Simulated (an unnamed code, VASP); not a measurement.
## SnO: VASP beside the unnamed code

File POSCAR:

```
SnO
1.0
    3.7167363005      0.0000000000      0.0000000000
    0.0000000000      3.7167363005      0.0000000000
    0.0000000000      0.0000000000      4.6632194833
Sn O
2 2
Direct
    0.0000000000      0.5000000000      0.2499927961
    0.5000000000      0.0000000000      0.7500072039
    0.5000000000      0.5000000000      0.0000000000
    0.0000000000      0.0000000000      0.0000000000
```

Contents of INCAR.step1:

```
PREC     = Accurate       # precision mode
ENCUT    = 660            # plane-wave cutoff, eV
ISMEAR   = -1             # smearing method
SIGMA    = 0.02           # smearing width, eV
LREAL    = False          # projectors in reciprocal space
LASPH    = True           # aspherical terms in the spheres
NELM     = 200            # most SCF steps
MAGMOM   = 0 0 0 0 0 0 0 0 0 0 0 0 # initial moments
LSORBIT  = True           # spin-orbit coupling
GGA_COMPAT= False        
NBANDS   = 54             # bands
GGA      = PE             # functional
ALGO     = Normal         # electronic algorithm
EDIFF    = 1E-5           # SCF threshold, eV
LWAVE    = True           # write WAVECAR
LCHARG   = False          # write CHGCAR
```

INCAR.step2

```
PREC     = Accurate       # precision mode
ENCUT    = 660            # plane-wave cutoff, eV
EDIFF    = 1E-6           # SCF threshold, eV
ISMEAR   = -1             # smearing method
SIGMA    = 0.02           # smearing width, eV
LREAL    = False          # projectors in reciprocal space
LASPH    = True           # aspherical terms in the spheres
NELM     = 200            # most SCF steps
ALGO     = Normal         # electronic algorithm
ISIF     = 2              # what is computed and relaxed
LWAVE    = False          # write WAVECAR
LCHARG   = True           # write CHGCAR
MAGMOM   = 0 0 0 0 0 0 0 0 0 0 0 0 # initial moments
LORBIT   = 11             # projections on sites
LSORBIT  = True           # spin-orbit coupling
GGA_COMPAT= False        
LORBMOM  = True         
METAGGA  = R2SCAN         # meta-GGA
LMIXTAU  = True         
LVHAR    = True         
NBANDS   = 54             # bands
ISTART   = 1
```

The input KPOINTS:

```
regular mesh
0
Gamma
  6 6 6
```

Input for the unnamed code:

```yaml
crystal:
  lattice:
    - [3.7167363005, 0.0, 0.0]
    - [0.0, 3.7167363005, 0.0]
    - [0.0, 0.0, 4.6632194833]
  atoms:
    - { symbol: Sn, position: [0.0, 0.5, 0.2499927961] }
    - { symbol: Sn, position: [0.5, 0.0, 0.7500072039] }
    - { symbol: O, position: [0.5, 0.5, 0.0] }
    - { symbol: O, position: [0.0, 0.0, 0.0] }
kpoints:
  mp_grid: { grid: [6, 6, 6] }
  band_path:
    path:
      - [0.0, 0.0, 0.0]
      - [0.0, 0.5, 0.0]
      - [0.5, 0.5, 0.0]
      - [0.0, 0.0, 0.5]
      - [0.0, 0.5, 0.5]
      - [0.5, 0.5, 0.5]
    npoints: 1
hamiltonian:
  xc: r2scan
scf:
  occupations: { method: fermi_dirac, width: 0.02 }
  n_extra_bands: 10
magnetization:
  noncollinear: true
  spin_orbit: true
output:
  forces: true
  stress: true
  eigenvalues: true
```

Change from the starting cell: hydrostatic strain -2.0%.

Alike in both runs: task single point; functional r2SCAN; k mesh 6 × 6 × 6; occupations fermi-dirac, width 0.02 eV; non-collinear spin, spin-orbit coupling.

```csv
,VASP,unnamed code
version,VASP 6.6.1,unnamed code
potentials or method,"VASP PAW PBE potentials, release 64 (Sn_d, O)","plane waves, PAW"
plane-wave cutoff (eV),660,500
valence electrons in the cell,40,40
```

The unnamed code gave:

```
pressure (GPa)                                                : 5.1
traceless stress, the component that is largest in VASP (GPa) : -2.07
rms of the force components (eV/Å)                            : 0.006
```

Q: Which values does VASP return?

A: Pressure (GPa): 5.7; traceless stress, the component that is largest in VASP (GPa): -2.11; rms of the force components (eV/Å): 0.055.

VASP's potentials were made for PBE, not for r2SCAN. Atom by atom the forces differ by 0.061 eV/Å (rms over components).

How long it took:

- unnamed code: 20 s of wall time on 1 NVIDIA H100 GPU, with 2 threads of an AMD EPYC 7R13 (Zen 3).

Each run was timed once on a shared host, so it is rough. A run may also have computed things that aren't shown. The unnamed code was a development build. These times show the scale of the cost.
